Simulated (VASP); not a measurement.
Crystal: KZnCl3.

```
K Zn Cl
1.0
     4.90012    0.00000    0.00000
     0.00000    4.90012    0.00000
     0.00000    0.00000    4.90012
K Zn Cl
1 1 3
Cartesian
  0.0000 0.0000 0.0000
  2.4501 2.4501 2.4501
  2.4501 2.4501 0.0000
  2.4501 0.0000 2.4501
  0.0000 2.4501 2.4501
```

Program: VASP 6.6.1. Alike in all runs: task single point; potentials or basis VASP PAW PBE potentials, release 64 (K_sv, Zn, Cl); no spin polarisation; cell as given.

Question: Order these runs on this cell by their band gap on the k mesh, lowest first.
A. level PBE; k mesh 4 × 4 × 4; cutoff (eV) 500; smearing methfessel-paxton 0.2 eV
B. level HSE06; k mesh 2 × 2 × 2; cutoff (eV) 400; smearing gaussian 0.01 eV; grid for exact exchange (PRECFOCK) Normal; share of exact exchange 0.25; screening parameter 0.2079 1/Å
C. level PBE-based screened hybrid with 10 % exact exchange; k mesh 2 × 2 × 2; cutoff (eV) 400; smearing gaussian 0.01 eV; grid for exact exchange (PRECFOCK) Normal; share of exact exchange 0.1; screening parameter 0.1 1/Å

Answer: A (1.62 eV), C (2.33 eV), B (3.08 eV).

Caveats: some runs use coarse meshes.

A k mesh can miss the band edges.

Time and hardware: 3 timed runs behind this (inputs of 5 atoms) took 31 s to 2.1 min of wall time each, on one MPI rank of Intel Xeon (Emerald Rapids) or Intel Xeon 8481C. For example: PBE single point, 31 s; HSE06 single point, 2.1 min. Launch command: `mpirun -np 1 vasp_std > vasp.out`. Each time covers all that its run computed. The hosts were shared, so the times are rough.
